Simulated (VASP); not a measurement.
Al14Ag, 15 atoms in the cell. The cell holds a slab with vacuum, 15 atoms: a = 4.949 Å, b = 4.949 Å, c = 21.332 Å, α = 90.00°, β = 90.00°, γ = 120.00°. 

```yaml
Program: VASP 6.6.1
Task: single point
Functional: PBE
Potentials_or_basis: VASP PAW PBE potentials, release 64 (Al, Ag)
Cutoff: 400 eV
k_mesh: 6 × 6 × 1
Occupations: methfessel-paxton, width 0.1 eV
Spin: no spin polarisation
Dipole_correction: yes
Further_INCAR_settings: ALGO = Normal; EDIFF = 1e-06; NBANDS = 40; NELMDL = -8
```

Potentials or basis: VASP PAW PBE potentials, release 64 (Al, Ag).

Launch:

```bash
$ cat potpaw_PBE.64/Al/POTCAR potpaw_PBE.64/Ag/POTCAR > POTCAR
$ mpirun -np 1 vasp_std > vasp.out
```

Hardware: 1 thread of Intel Xeon 8481C, with other jobs on the host.

How long does it take, and how much memory?

Wall time 3.2 min on 1 thread of Intel Xeon 8481C, with other jobs on the host, peak memory 0.4 GiB. Counts: scf iterations 27, k points 7.
